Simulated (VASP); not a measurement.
# Os (P6_3/mmc) in VASP: further runs

Os is run at these levels: PBEsol+D4; tasks: single point.

All numbers are computed with VASP 6.6.1; they aren't measurements. Logs are shortened: lines on timing, memory, paths and dates and some standing lists are left out, and cuts for length are marked.

### 1 The cell of the first run

Symmetry: P6_3/mmc, No. 194, hexagonal system. The conventional cell has a = 2.734 Å, b = 2.734 Å, c = 4.320 Å, α = 90.00°, β = 90.00°, γ = 120.00°. Within 3.5 Å of Os (site symmetry -6m2) lie 12 Os at 2.68 to 2.73 Å.

### 2 Single point, PBEsol+D4

INCAR

```
SYSTEM = Os
PREC = Accurate ; ENCUT = 600
EDIFF = 1E-6 ; ISMEAR = 1
SIGMA = 0.2 ; LREAL = .FALSE.
LASPH = .TRUE. ; NELM = 120
ALGO = Normal ; ISIF = 2
LWAVE = .FALSE. ; LCHARG = .FALSE.
GGA = PS ; IVDW = 13
NBANDS = 15 ; GGA_COMPAT = .FALSE.
```

KPOINTS

```
regular mesh
0
G
  12 12 7
  0 0 0
```

POSCAR

```
Os
1.0
    2.7341000000      0.0000000000      0.0000000000
   -1.3670500000      2.3678000600      0.0000000000
    0.0000000000      0.0000000000      4.3197000000
Os
2
Direct
    0.3333333300      0.6666666700      0.2500000000
    0.6666666700      0.3333333300      0.7500000000
```

Potentials or basis: VASP PAW PBE potentials, release 64 (Os).

Run with:

```
cat potpaw_PBE.64/Os/POTCAR > POTCAR
mpirun -np 1 vasp_std > vasp.out
```

OUTCAR:

```text
SYSTEM = Os
   PREC = Accurate
   ENCUT = 600
   EDIFF = 1E-6
   ISMEAR = 1
   LREAL = .FALSE.
   LASPH = .TRUE.
   NELM = 120
   ISIF = 2
   GGA = PS
   IVDW = 13

 ion  position               nearest neighbor table
   1  0.333  0.667  0.250-   2 2.68   2 2.68   2 2.68   2 2.68   2 2.68   2 2.68
   2  0.667  0.333  0.750-   1 2.68   1 2.68   1 2.68   1 2.68   1 2.68   1 2.68

  LATTYP: Found a hexagonal cell.
 ALAT       =     2.7341000000
 C/A-ratio  =     1.5799348963

  Lattice vectors:

 A1 = (   2.7341000000,   0.0000000000,   0.0000000000)
 A2 = (  -1.3670500000,   2.3678000600,   0.0000000000)
 A3 = (   0.0000000000,   0.0000000000,   4.3197000000)

Analysis of symmetry for initial positions (statically):
=====================================================================
 Subroutine PRICEL returns:
 Original cell was already a primitive cell.

 Routine SETGRP: Setting up the symmetry group for a
 hexagonal supercell.

 Subroutine GETGRP returns: Found 24 space group operations
 (whereof 12 operations were pure point group operations)
 out of a pool of 24 trial point group operations.

The static configuration has the point symmetry D_3d.
 The point group associated with its full space group is D_6h.

Analysis of symmetry for dynamics (positions and initial velocities):
=====================================================================
 Subroutine PRICEL returns:
 Original cell was already a primitive cell.

 Routine SETGRP: Setting up the symmetry group for a
 hexagonal supercell.

 Subroutine GETGRP returns: Found 24 space group operations
 (whereof 12 operations were pure point group operations)
 out of a pool of 24 trial point group operations.

The dynamic configuration has the point symmetry D_3d.
 The point group associated with its full space group is D_6h.

 Subroutine INISYM returns: Found 24 space group operations
 (whereof 12 operations are pure point group operations),
 and found     1 'primitive' translations

----------------------------------------------------------------------------------------

                                     Primitive cell

  volume of cell :      27.9649

  direct lattice vectors                    reciprocal lattice vectors
     2.734100000  0.000000000  0.000000000     0.365751070  0.211166478  0.000000000
    -1.367050000  2.367800060  0.000000000     0.000000000  0.422332957  0.000000000
     0.000000000  0.000000000  4.319700000     0.000000000  0.000000000  0.231497558

  length of vectors
     2.734100000  2.734100003  4.319700000     0.422332957  0.422332957  0.231497558

  position of ions in fractional coordinates (direct lattice)
     0.333333330  0.666666670  0.250000000
     0.666666670  0.333333330  0.750000000

  ion indices of the primitive-cell ions
   primitive index   ion index
                 1           1
                 2           2

----------------------------------------------------------------------------------------

 KPOINTS: regular mesh

Automatic generation of k-mesh.
 Grid dimensions read from file:
 generate k-points for:   12   12    7

 Generating k-lattice:

  Cartesian coordinates                     Fractional coordinates (reciprocal lattice)
     0.030479256  0.017597207  0.000000000     0.083333333  0.000000000  0.000000000
     0.000000000  0.035194413  0.000000000     0.000000000  0.083333333  0.000000000
     0.000000000  0.000000000  0.033071080     0.000000000  0.000000000  0.142857143

  Length of vectors
     0.035194413  0.035194413  0.033071080

  Shift w.r.t. Gamma in fractional coordinates (k-lattice)
     0.000000000  0.000000000  0.000000000

 Subroutine IBZKPT returns following result:
 ===========================================

 Found     76 irreducible k-points:

 Following reciprocal coordinates:
            Coordinates               Weight
  0.000000  0.000000  0.000000      1.000000
  0.083333 -0.000000  0.000000      6.000000
  0.166667  0.000000  0.000000      6.000000
  0.250000  0.000000  0.000000      6.000000
  0.333333 -0.000000  0.000000      6.000000
  0.416667  0.000000  0.000000      6.000000
[... 16 lines left out ...]
  0.250000  0.000000  0.142857     12.000000
  0.333333 -0.000000  0.142857     12.000000
 [... further k-points ...]
   k-points           NKPTS =     76   k-points in BZ     NKDIM =     76   number of bands    NBANDS=     15
   number of dos      NEDOS =    301   number of ions     NIONS =      2
   total plane-waves  NPLWV =  20736
   dimension x,y,z NGX =    24 NGY =   24 NGZ =   36
   dimension x,y,z NGXF=    48 NGYF=   48 NGZF=   72
   ions per type =               2
   NGX,Y,Z   is equivalent  to a cutoff of  14.59, 14.59, 13.85 a.u.
   NGXF,Y,Z  is equivalent  to a cutoff of  29.19, 29.19, 27.71 a.u.
 SYSTEM =  Os
   PREC   = accura    normal or accurate (medium, high low for compatibility)
   ISTART =      0    job   : 0-new  1-cont  2-samecut
   ICHARG =      2    charge: 1-file 2-atom 10-const
   ISPIN  =      1    spin polarized calculation?
   LNONCOLLINEAR =      F non collinear calculations
   LSORBIT =      F    spin-orbit coupling
   LASPH  =      T    aspherical Exc in radial PAW
   ENCUT  =  600.0 eV  44.10 Ry    6.64 a.u.   5.46  5.46  8.63*2*pi/ulx,y,z
   NELM   =    120;   NELMIN=  2; NELMDL= -5     # of ELM steps
   EDIFF  = 0.1E-05   stopping-criterion for ELM
   LREAL  =      F    real-space projection
   EDIFFG = 0.1E-04   stopping-criterion for IOM
   NSW    =      0    number of steps for IOM
   IBRION =     -1    ionic relax: 0-MD 1-quasi-New 2-CG
   NFREE  =      0    steps in history (QN), initial steepest desc. (CG)
   ISIF   =      2    stress and relaxation
   ISYM   =      2    0-nonsym 1-usesym 2-fastsym
   POTIM  = 0.5000    time-step for ionic-motion
   TEBEG  =    0.0;   TEEND  =   0.0 temperature during run
   PSTRESS=    0.0 pullay stress
   NELECT =      16.0000    total number of electrons
   NUPDOWN=      -1.0000    fix difference up-down
   EMIN   =  10.00;   EMAX   =-10.00  energy-range for DOS
   EFERMI =   0.00;   METHOD = LEGACY
   ISMEAR =     1;   SIGMA  =   0.20  broadening in eV -4-tet -1-fermi 0-gaus
   EFERMI_NEDOS =   21; number of points for ismear=-14 and -15
   IALGO  =     38    algorithm
   IMIX   =      4    mixing-type and parameters
     AMIX     =   0.40;   BMIX     =  1.00
     AMIX_MAG =   1.60;   BMIX_MAG =  1.00
  volume/ion in A,a.u.               =      13.98        94.36
  Fermi-wavevector in a.u.,A,eV,Ry     =   1.359076  2.568282 25.131161  1.847088
  Thomas-Fermi vector in A             =   2.485855
   LORBIT       =      0    0 simple, 1 ext, 2 COOP (PROOUT), +10 PAW based schemes
   GGA     = PS    functional components
   LHFCALC =     F    Hartree Fock is set to
   AEXX    =    0.0000 exact exchange contribution
   IVDW    =    13    specifies the selected vdW correction
   LEPSILON=     F    determine dielectric tensor
   LRPA    =     F    only Hartree local field effects (RPA)
 non-spin polarized calculation
 Methfessel and Paxton  Order N= 1 SIGMA  =   0.20
  energy-cutoff  :      600.00
  volume of cell :       27.96
 maximum number of plane-waves:       965
 NGX is ok and might be reduce to    24

 number of electron      16.0000001 magnetization

 Free energy of the ion-electron system (eV)
  ---------------------------------------------------
  ext. energy  EPLUGINS =         0.00000000
  ---------------------------------------------------
  free energy    TOTEN  =       -24.49317806 eV

  energy without entropy =      -24.49223772  energy(sigma->0) =      -24.49286461

 E-fermi :   9.3521     XC(G=0): -14.1566

 val. band max:        9.3369506672   @ k =   0.1667   0.0833   0.2857
 cond. band min:       9.3548841523   @ k =   0.3333   0.3333   0.2857
 fundamental gap:      0.0179334851
 Fermi energy:         9.3521419043

 k-point     1 :       0.0000    0.0000    0.0000
  band No.  band energies     occupation
      1      -1.6849      2.00000
      2       1.4841      2.00000
      3       6.2411      2.00000
      4       6.2411      2.00000
      5       6.4976      2.00000
      6       7.0873      2.00000
      7       7.0873      2.00000
      8       7.7453      2.00000
      9       7.7453      2.00000
     10       9.3089      1.35665
     11      11.0052     -0.00000
     12      11.0052     -0.00000
     13      18.3591      0.00000
     14      23.3498      0.00000
     15      26.0849      0.00000

 k-point     2 :       0.0833   -0.0000    0.0000
  band No.  band energies     occupation
      1      -1.4045      2.00000
      2       1.7321      2.00000
      3       5.7459      2.00000
      4       6.4893      2.00000
      5       6.8685      2.00000
      6       6.9777      2.00000
      7       7.3189      2.00000
      8       7.3552      2.00000
      9       7.5487      2.00000
     10       8.3403      2.00000
     11      11.1411     -0.00000
     12      12.4391     -0.00000
     13      18.3343      0.00000
     14      23.9237      0.00000
     15      26.4448      0.00000

 k-point     3 :       0.1667    0.0000    0.0000
  band No.  band energies     occupation
      1      -0.6179      2.00000
      2       2.3466      2.00000
      3       5.1264      2.00000
      4       6.0454      2.00000
      5       6.5040      2.00000
      6       7.0886      2.00000
      7       7.2121      2.00000
      8       7.6073      2.00000
      9       7.7416      2.00000
     10       7.9885      2.00000
     11      11.4317     -0.00000
     12      14.6071      0.00000
     13      18.1890      0.00000
     14      25.0727      0.00000
     15      26.8801      0.00000
[... 343 lines left out ...]
 k-point    23 :       0.2500    0.0000    0.1429
  band No.  band energies     occupation
      1       0.6386      2.00000
      2       2.8829      2.00000
      3       4.5164      2.00000
      4       4.9801      2.00000
      5       5.9878      2.00000
      6       6.6356      2.00000
      7       7.3160      2.00000
      8       8.4612      2.00000
      9       8.8075      2.00081
     10       8.8785      2.00409
     11      11.5852     -0.00000
     12      15.2344      0.00000
     13      19.4540      0.00000
     14      23.7507      0.00000
     15      25.7205      0.00000

 k-point    24 :       0.3333   -0.0000    0.1429
  band No.  band energies     occupation
      1       1.4893      2.00000
      2       2.6824      2.00000
      3       3.8326      2.00000
      4       4.9842      2.00000
      5       6.2941      2.00000
      6       6.4405      2.00000
      7       7.4041      2.00000
      8       9.7463     -0.01754
      9       9.9675     -0.00012
     10      10.0036     -0.00004
     11      11.7394     -0.00000
     12      16.2545      0.00000
     13      19.1466      0.00000
     14      21.7054      0.00000
     15      24.2710      0.00000

 [... further k-points ...]

------------------------ aborting loop because EDIFF is reached ----------------------------------------

  DFT-D4 for vdW energy calculation

  Edisp (eV):   -0.81455

  FORCE on cell =-STRESS in cart. coord.  units (eV):
  Direction    XX          YY          ZZ          XY          YZ          ZX
  --------------------------------------------------------------------------------------
  -------------------------------------------------------------------------------------
  Total      -1.15664    -1.15664    -1.10107    -0.00000    -0.00000     0.00000
  in kB     -66.26678   -66.26678   -63.08330    -0.00000    -0.00000     0.00000
  external pressure =      -65.21 kB  Pullay stress =        0.00 kB

 VOLUME and BASIS-vectors are now :
 -----------------------------------------------------------------------------
  energy-cutoff  :      600.00
  volume of cell :       27.96
      direct lattice vectors                 reciprocal lattice vectors
     2.734100000  0.000000000  0.000000000     0.365751070  0.211166478  0.000000000
    -1.367050000  2.367800060  0.000000000     0.000000000  0.422332957  0.000000000
     0.000000000  0.000000000  4.319700000     0.000000000  0.000000000  0.231497558

 POSITION                                       TOTAL-FORCE (eV/Angst)
 -----------------------------------------------------------------------------------
     -0.00000      1.57853      1.07993         0.000000      0.000000      0.000000
      1.36705      0.78927      3.23977        -0.000000      0.000000      0.000000
 -----------------------------------------------------------------------------------
    total drift:                               -0.000000      0.000000     -0.000000

  FREE ENERGIE OF THE ION-ELECTRON SYSTEM (eV)
  ---------------------------------------------------
  free  energy   TOTEN  =       -25.3077325551 eV

  energy  without entropy=      -25.3067922184  energy(sigma->0) =      -25.30741911
```

It took 47 s on 1 thread of Intel Xeon 8481C, shared host; peak memory 0.18 GiB.

Results:

```
Free energy                : -25.3077 eV
Pressure                   : -6.5 GPa
Band gap on the k mesh     : zero (bands 8 and 9 overlap by 3.81 eV)
Dispersion energy per atom : -0.407 eV
```

Stress tensor (GPa, compression positive):
```
-6.63  0.00  0.00
 0.00 -6.63  0.00
 0.00  0.00 -6.31
```

Caveat: the cell stands under tension; the PAW data sets were made with another functional, which shifts forces and pressure a little; spin-orbit coupling is left out, which moves the levels of the heavy elements.

### 3 Single point, PBEsol+D4

INCAR

```
  PREC = Accurate
  ENCUT = 600
  EDIFF = 1E-6
  ISMEAR = 1
  SIGMA = 0.3
  LREAL = F
  LASPH = T
  NELM = 120
  ALGO = Normal
  ISIF = 2
  LWAVE = F
  LCHARG = T
  GGA = PS
  IVDW = 13
  LELF = T
  LVHAR = T
  NBANDS = 15
  GGA_COMPAT = F
```

KPOINTS

```
Automatic mesh
0
Gamma
  12 12 7
```

POSCAR is that of step 2.

Potentials or basis: VASP PAW PBE potentials, release 64 (Os).

Run with:

```
cat potpaw_PBE.64/Os/POTCAR > POTCAR
mpirun -np 1 vasp_std > vasp.out
```

It took 23 s on 1 thread of Intel Xeon 8481C, shared host; peak memory 0.18 GiB.

Results (log left out):

| Item | Value |
| --- | --- |
| Free energy | -25.3075 eV |
| Pressure | -6.6 GPa |
| Band gap on the k mesh | zero (bands 8 and 9 overlap by 3.81 eV) |
| Dispersion energy per atom | -0.407 eV |

Stress tensor (GPa, compression positive):
```
-6.71  0.00  0.00
 0.00 -6.71  0.00
 0.00  0.00 -6.25
```

Levels at points of the mesh, in eV from the Fermi level:
```tsv
k point	band 5	band 6	band 7	band 8	band 9	band 10	band 11	band 12
(0.00, 0.00, 0.00)	-2.85	-2.26	-2.26	-1.60	-1.60	-0.04	1.66	1.66
(0.50, 0.00, 0.00)	-2.97	-2.62	-1.93	2.01	2.58	2.70	4.39	5.67
```

Caveat: the cell stands under tension; the PAW data sets were made with another functional, which shifts forces and pressure a little; spin-orbit coupling is left out, which moves the levels of the heavy elements.
